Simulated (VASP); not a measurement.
Runs of VASP 6.6.1 on HgTe. The structure is that of space group P3_121 (No. 152), or close to it. The cells are those of the table. 

| task | cell | k mesh | cutoff (eV) | gap on the mesh (eV) | pressure (GPa) | relaxed volume (Å³/atom) | largest force (eV/Å) |
| --- | --- | --- | --- | --- | --- | --- | --- |
| relaxation of cell and atoms | relaxed from a = 4.655, b = 4.655, c = 10.423 Å, angles 90.0, 90.0, 120.0°, 6 atoms | 1 × 1 × 1 | 600 | 2.48 | 0.0 | 62.33 | 0.01 |
| single point | a = 7.785, b = 7.785, c = 8.133 Å, angles 90.0, 90.0, 120.0°, 6 atoms | 1 × 1 × 1 | 520 | (c) | 0.1 | - | 0.06 |
| relaxation of cell and atoms | relaxed from a = 4.655, b = 4.655, c = 10.423 Å, angles 90.0, 90.0, 120.0°, 6 atoms | 3 × 3 × 1 | 600 | 0.95 | 0.0 | 36.46 | 0.01 |
| single point | a = 4.761, b = 4.761, c = 10.431 Å, angles 90.0, 90.0, 120.0°, 6 atoms | 6 × 6 × 2 | 520 | 0.70 | 0.1 | - | 0.03 |
| relaxation of cell and atoms | relaxed from a = 4.655, b = 4.655, c = 10.423 Å, angles 90.0, 90.0, 120.0°, 6 atoms | 3 × 3 × 2 | 600 | (a) | 0.0 | 35.13 | 0.01 |
| single point | a = 4.967, b = 4.967, c = 10.305 Å, angles 90.0, 90.0, 120.0°, 6 atoms | 3 × 3 × 1 | 520 | (b) | 0.1 | - | 0.04 |
| single point | a = 4.902, b = 4.902, c = 10.229 Å, angles 90.0, 90.0, 120.0°, 6 atoms | 3 × 3 × 2 | 520 | 0.91 | 0.1 | - | 0.04 |
| single point | a = 4.655, b = 4.655, c = 10.423 Å, angles 90.0, 90.0, 120.0°, 6 atoms | 6 × 6 × 4 | 520 | 0.63 | (d) | - | 0.18 |

Alike in all rows: level PBE; potentials or basis VASP PAW PBE potentials, release 64 (Hg, Te); no spin polarisation; smearing gaussian 0.02 eV.

Estimate the missing entries.

(a) 0.83; (b) 1.01; (c) 2.51; (d) 1.2.

Caveats: some runs use coarse meshes; spin-orbit coupling is left out, which moves the levels of the heavy elements; the volume moved by over 15 % at a fixed basis, so the end points are rough (some runs).

A k mesh can miss the band edges, and the runs leave out spin-orbit coupling on Hg, Te.

Wall time of the runs with 6 atoms in the input: PBE single point (5 runs), 34 s to 2.3 min each; PBE cell relaxation (3 runs), 12 to 27 min each. They ran on one MPI rank of AMD EPYC 9R45 (Zen 5) or Intel Xeon Platinum 8488C (Sapphire Rapids). Launch command of the longest: `mpirun -np 1 vasp_std > vasp.out`. Each time covers all that its run computed. The hosts were shared with other jobs.
